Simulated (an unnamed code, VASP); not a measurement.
TePb in VASP and in the unnamed code

File INCAR:

```
ALGO = Normal ; EDIFF = 1E-6
ENCUT = 520 ; GGA = PE
ISIF = 2 ; ISMEAR = 0
LASPH = True ; LCHARG = False
LREAL = False ; LWAVE = False
NBANDS = 17 ; NELM = 60
PREC = Accurate ; SIGMA = 0.05
```

KPOINTS

```
k-points
0
Gamma
  4 4 4
```

Contents of POSCAR:

```
TePb
1.0
    0.0000000000      3.2270013417      3.2270013417
    3.2270013417      0.0000000000      3.2270013417
    3.2270013417      3.2270013417      0.0000000000
Pb Te
1 1
Direct
    0.5000000000      0.5000000000      0.5000000000
    0.0000000000      0.0000000000      0.0000000000
```

Input for the unnamed code:

```yaml
crystal:
  lattice:
    - [0.0, 3.2270013417, 3.2270013417]
    - [3.2270013417, 0.0, 3.2270013417]
    - [3.2270013417, 3.2270013417, 0.0]
  atoms:
    - { symbol: Pb, position: [0.5, 0.5, 0.5] }
    - { symbol: Te, position: [0.0, 0.0, 0.0] }
basis:
  ecutwfc: 420
  ecutrho_ratio: 4
kpoints:
  mp_grid: { grid: [4, 4, 4] }
hamiltonian:
  xc: pbe
scf:
  occupations: { method: gaussian, width: 0.05 }
output:
  forces: true
  stress: true
  eigenvalues: true
  populations: true
  write_density: true
  write_potential: true
  elf: true
  volumetric_format: npy
```

Alike in both runs: task single point; functional PBE; k mesh 4 × 4 × 4; occupations gaussian, width 0.05 eV; no spin polarisation.

|  | VASP | unnamed code |
| --- | --- | --- |
| version | VASP 6.6.1 | unnamed code |
| potentials or method | VASP PAW PBE potentials, release 64 (Pb_d, Te) | scalar-relativistic, plane waves, PAW |
| plane-wave cutoff (eV) | 520 | 420 |
| valence electrons in the cell | 20 | 30 |

```csv
,VASP,unnamed code,unnamed code less VASP
gap on the k mesh at the Fermi level (eV),0.73,0.72,-0.005
least direct gap on the mesh (eV),0.73,0.72,-0.005
pressure (GPa),2.3,2.3,+0.06
```

The functional is the same, so the differences come from potentials, cutoffs and numerics. VASP's potentials hold 20 valence electrons a cell and the unnamed code's 30, so a difference there can come from the potentials and not from the codes.

The k mesh is coarse, so the values compare programs but aren't converged. Spin-orbit coupling is off throughout.

How long it took:

|  | VASP | unnamed code |
| --- | --- | --- |
| wall time | not given | 0.55 s |
| run on | 1 core | 4 threads |
| processor | Intel Xeon Platinum 8259CL (Skylake/Cascade Lake) | Arm Neoverse V1 |
| launch command | `mpirun -np 1 vasp_std > vasp.out` | `dft run input.yaml --threads 4 --pin off --max-ram 8192MiB --backend cpu --events-out ev --progress --plain --runs-dir out` |

Each time is that of a single run on a host shared with other jobs, which can slow it. A run may also have computed things that aren't shown. The unnamed code was a development build. These times show the scale of the cost.
